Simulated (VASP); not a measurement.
Here is a VASP 6.6.1 calculation.

File POSCAR:

```
TaAs3Pt2
1.0
   -2.5427753136      3.2887304773      3.2585605989
    2.5427753136     -3.2887304773      3.2585605989
    2.5427753136      3.2887304773     -3.2585605989
Ta As Pt
1 3 2
Direct
    0.0181636685      0.0181636685      0.0000000000
    0.6623584079      0.4023538944      0.7399954865
    0.6623584079      0.9223629213      0.2600045135
    0.1412892135      0.6412892135      0.5000000000
    0.5936773581      0.3829151511      0.2107622070
    0.1721529441      0.3829151511      0.7892377930
```

File INCAR.step1:

```
PREC = Accurate ; ENCUT = 520
ISMEAR = -1 ; SIGMA = 0.03
LREAL = False ; LASPH = True
NELM = 60 ; NBANDS = 32
GGA = PE ; ALGO = Normal
EDIFF = 1E-4 ; LWAVE = True
LCHARG = False
```

INCAR.step2

```
PREC = Accurate ; ENCUT = 520
EDIFF = 1E-6 ; ISMEAR = -1
SIGMA = 0.03 ; LREAL = False
LASPH = True ; NELM = 60
ALGO = Normal ; ISIF = 2
LWAVE = False ; LCHARG = False
METAGGA = R2SCAN ; LMIXTAU = True
LUSE_VDW = True ; IVDW_NL = 2
BPARAM = 11.95 ; CPARAM = 0.0093
NBANDS = 32 ; ISTART = 1
```

File KPOINTS:

```
Automatic mesh
0
Gamma
  6 6 6
```

Potentials or basis: VASP PAW PBE potentials, release 64 (Ta_pv, As, Pt).

The run is started by

```console
$ cat potpaw_PBE.64/Ta_pv/POTCAR potpaw_PBE.64/As/POTCAR potpaw_PBE.64/Pt/POTCAR > POTCAR
$ cp INCAR.step1 INCAR
$ mpirun -np 1 vasp_std > vasp.out
$ cp INCAR.step2 INCAR
$ mpirun -np 1 vasp_std > vasp.out
```

(1) Predict the band gap on the k mesh.

(2) What does it give for the pressure?

(3) What does it give for the largest force?

Answers

(1) zero (bands 23 and 24 overlap by 1.51 eV).

(2) 0.8 GPa.

(3) 0.037 eV/Å.

Caveat: the PAW data sets were made with another functional, which shifts forces and pressure a little; spin-orbit coupling is left out, which moves the levels of the heavy elements.

The VASP run behind this (6 atoms in its input) took 19 min of wall time on one MPI rank of Intel Xeon 8259CL. The host was shared with other jobs.
